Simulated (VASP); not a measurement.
Input of a VASP 6.6.1 run:

INCAR

```
SYSTEM = KCl
  ALGO = Normal
  EDIFF = 1E-8
  ENCUT = 520
  GGA = PE
  ISIF = 2
  ISMEAR = -1
  LASPH = .TRUE.
  LCHARG = .FALSE.
  LEFG = .TRUE.
  LREAL = .FALSE.
  LWAVE = .FALSE.
  NBANDS = 15
  NELM = 100
  PREC = Accurate
  SIGMA = 0.03
```

The input KPOINTS:

```
k-points
0
G
  11 11 11
  0 0 0
```

Contents of POSCAR:

```
KCl
1.0
    0.0000000000      3.5996097076      3.5996097076
    3.5996097076      0.0000000000      3.5996097076
    3.5996097076      3.5996097076      0.0000000000
K Cl
1 1
Direct
    0.0000000000      0.0000000000      0.0000000000
    0.2500000000      0.2500000000      0.2500000000
```

Potentials or basis: VASP PAW PBE potentials, release 64 (K_sv, Cl).

Launch:

```bash
$ cat potpaw_PBE.64/K_sv/POTCAR potpaw_PBE.64/Cl/POTCAR > POTCAR
$ mpirun -np 1 vasp_std > vasp.out
```

Q: Estimate the pressure.

A: -0.5 GPa.

Q: Estimate the band gap on the k mesh.

A: 4.62 eV (least direct gap 4.64 eV).

Caveat: an odd mesh through Γ misses points on the zone boundary, where band edges can lie.

The VASP run behind this (2 atoms in its input) needed 85 s (wall time) on one MPI rank of Intel Xeon Platinum 8259CL (Skylake/Cascade Lake). The host was shared, so the time is rough.
